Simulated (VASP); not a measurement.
# Ca2C: relaxation of cell and atoms with LDA

Ca2C:

```
C Ca
1.0
     0.00000    3.14178    3.14178
     3.14178    0.00000    3.14178
     3.14178    3.14178    0.00000
C Ca
1 2
Direct
  0.00000 0.00000 0.00000
  0.25000 0.25000 0.25000
  0.75000 0.75000 0.75000
```

- Program: VASP 6.6.1
- Task: relaxation of cell and atoms
- Functional: LDA
- Potentials or basis: VASP PAW LDA potentials, release 64 (C, Ca_sv)
- Cutoff: 600 eV
- k mesh: 6 × 6 × 6
- Occupations: fermi-dirac, width 0.02 eV
- Spin: no spin polarisation
- Dipole correction: no
- Further INCAR settings: ALGO = Normal; EDIFF = 1e-06; IBRION = 2; EDIFFG = -0.005; NSW = 80; ISIF = 3

- Relaxed volume: 19.16 Å³/atom
- Relaxed cell: a = 4.332 Å, b = 4.332 Å, c = 4.332 Å, α = 60.00°, β = 60.00°, γ = 60.00°
- Space group after relaxing (to 0.1 Å): Fm-3m (No. 225)
- Energy gained by relaxing: 20.8 meV/atom
- Ionic steps: 3
- Pressure after relaxing: 0.0 GPa
- Band gap on the k mesh: 0.12 eV

The path:
| step | energy change (eV) | largest force (eV/Å) | pressure (GPa) | volume (Å³) |
| --- | --- | --- | --- | --- |
| 1 | 0.0000 | 0.0000 | -4.14 | 62.02 |
| 2 | -0.0623 | 0.0000 | 0.14 | 57.35 |
| 3 | -0.0624 | 0.0000 | 0.00 | 57.48 |

Final structure:
```xyz
3
Lattice="0.0000 3.0631 3.0631 3.0631 0.0000 3.0631 3.0631 3.0631 0.0000" Properties=species:S:1:pos:R:3 pbc="T T T"
C     0.0000    0.0000    0.0000
Ca    1.5315    1.5315    1.5315
Ca    4.5946    4.5946    4.5946
```

Levels at points of the mesh, in eV from the valence-band top:
```tsv
k point	band 9	band 10	band 11	band 12	band 13	band 14	band 15	band 16
(0.00, 0.00, 0.00)	-8.38	-1.28	-1.28	-1.28	1.03	1.65	1.65	5.98
(0.50, 0.00, 0.00)	-7.66	-1.99	-0.52	-0.52	2.69	2.94	2.94	4.36
(0.50, 0.50, 0.00)	-7.52	-2.16	0.00	0.00	0.12	2.39	2.53	4.81
```

Wall time 52 s on 1 thread of Intel(R) Xeon(R) Platinum 8488C (Sapphire Rapids), with other jobs on the host, peak memory 0.19 GiB.

Caveat: the structure was generated, so it needn't be the stable form of Ca2C; semilocal functionals underestimate gaps, and a narrow one can read as zero. A k mesh can miss the band edges.
